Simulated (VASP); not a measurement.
A run of VASP 6.6.1 is set up as follows.

The input INCAR:

```
PREC     = Accurate       # precision mode
ENCUT    = 520            # plane-wave cutoff, eV
EDIFF    = 1E-6           # SCF threshold, eV
ISMEAR   = 0              # smearing method
SIGMA    = 0.1            # smearing width, eV
LREAL    = F              # projectors in reciprocal space
LASPH    = T              # aspherical terms in the spheres
NELM     = 60             # most SCF steps
ALGO     = Fast           # electronic algorithm
ISIF     = 2              # what is computed and relaxed
LWAVE    = F              # write WAVECAR
LCHARG   = F              # write CHGCAR
LDIPOL   = T            
IDIPOL   = 3            
DIPOL    = 0.5 0.5 0.366
GGA      = PE             # functional
IBRION   = 2              # ionic algorithm
NSW      = 36             # ionic steps
EDIFFG   = -0.025         # ionic threshold
```

File KPOINTS:

```
Automatic mesh
0
Gamma
  9 9 1
```

POSCAR

```
W3S
1.0
    2.8547213223      0.0000000000      0.0000000000
   -1.4273606611      2.4722611858      0.0000000000
    0.0000000000      0.0000000000     20.1973423488
W S
3 1
Selective dynamics
Direct
    0.6666666667      0.3333333333      0.1980458583  F F F
    0.3333333333      0.6666666667      0.3143385345  F F F
    0.0000000000      0.0000000000      0.4306181575  F F F
    0.0000000000      0.5000000000      0.5207098107  F F T
```

Potentials or basis: VASP PAW PBE potentials, release 64 (W_sv, S).

The run is started by

```bash
$ cat potpaw_PBE.64/W_sv/POTCAR potpaw_PBE.64/S/POTCAR > POTCAR
$ mpirun -np 1 vasp_std > vasp.out
```

Task: Predict the energy gained by relaxing.

Result: 8.8 meV/atom.

Task: Predict the band gap on the k mesh.

Result: Zero (bands 24 and 25 overlap by 0.72 eV).

The path:
```tsv
step	energy change (eV)	largest force on free atoms (eV/Å)	pressure (GPa)
1	0.0000	1.0032	1.18
2	-0.0314	0.3138	0.18
3	-0.0353	0.0011	-0.31
```

Caveat: spin-orbit coupling is left out, which moves the levels of the heavy elements.

The PBE relaxation behind this (4 atoms in its input) took 6.2 min of wall time on one MPI rank of virtual AMD Turin. The host was shared with other jobs, which can slow a run.
